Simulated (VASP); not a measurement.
Zn2Ga2O3:

```
Zn Ga O
1.0
     3.08000    0.00000    0.00000
    -1.54000    2.66736    0.00000
     0.00000    0.00000   10.85000
Zn Ga O
2 2 3
Direct
  0.00000 0.00000 0.60000
  0.66667 0.33333 0.81000
  0.00000 0.00000 0.35000
  0.66667 0.33333 0.09000
  0.00000 0.00000 0.18000
  0.66667 0.33333 0.40500
  0.33333 0.66667 0.00000
```

| Quantity | Value |
| --- | --- |
| Program | VASP 6.6.1 |
| Task | relaxation of cell and atoms |
| Functional | PBE |
| Potentials or basis | VASP PAW PBE potentials, release 64 (Zn, Ga_d, O) |
| Cutoff | 600 eV |
| k mesh | 4 × 4 × 1 |
| Occupations | gaussian, width 0.15 eV |
| Spin | no spin polarisation |

At the start: pressure 8.0 GPa; volume 12.73 Å³/atom.

Task: Where does the relaxation end?

Result: Over 20 steps the energy falls by 159.1 meV/atom and the volume is 14.81 Å³/atom (+16.3 %); space group P3m1 (No. 156, to 0.1 Å) before and after.

The path:
```csv
step,energy change (eV),largest force (eV/Å),pressure (GPa),volume (Å³)
1,0.0000,2.4716,8.03,89.14
2,-0.5514,1.2537,-2.74,97.58
3,-0.5520,1.1869,-2.44,97.29
4,-0.7359,0.8639,-0.37,96.20
5,-0.7790,1.2157,1.63,95.43
6,-0.9172,0.7140,1.59,96.20
7,-1.0136,0.4640,2.12,97.36
8,-1.0614,0.4076,-0.30,100.42
9,-1.0642,0.4659,-0.98,101.36
10,-1.0854,0.4484,-0.16,101.60
11,-1.0867,0.5848,0.11,101.67
12,-1.1048,0.2305,0.64,102.02
13,-1.1069,0.2938,0.92,102.18
14,-1.1098,0.3254,-0.22,103.80
15,-1.1119,0.1394,0.26,103.16
16,-1.1119,0.1542,0.14,103.20
17,-1.1119,0.1464,0.19,103.18
18,-1.1134,0.0804,-0.19,103.76
19,-1.1134,0.0813,-0.16,103.76
20,-1.1140,0.0629,0.06,103.66
```

Final structure:
```xyz
7
Lattice="3.0368 0.0000 0.0000 -1.5184 2.6299 0.0000 0.0000 0.0000 12.9790" Properties=species:S:1:pos:R:3 pbc="T T T"
Zn    0.0000    0.0000    8.1494
Zn    1.5184    0.8766   10.4075
Ga   -1.5184    2.6299    4.2359
Ga    1.5184    0.8766    1.1461
O     0.0000    0.0000    2.4068
O     1.5184    0.8766    4.9201
O     0.0000    1.7533    0.3381
```

Caveat: the k points lie up to 0.60 Å⁻¹ apart in the final cell, too coarse for converged energies and pressures of a metal; the volume moved by over 15 % at a fixed basis, so the end points are rough; the relaxation stopped at a loose force limit of 0.08 eV/Å, so its end isn't a converged minimum.

The PBE cell relaxation behind this (7 atoms in its input) took 4.2 min (wall time) on one MPI rank of Intel Xeon 6975P-C (Granite Rapids). Launch command: `mpirun -np 1 vasp_std > vasp.out`. The host was shared with other jobs.
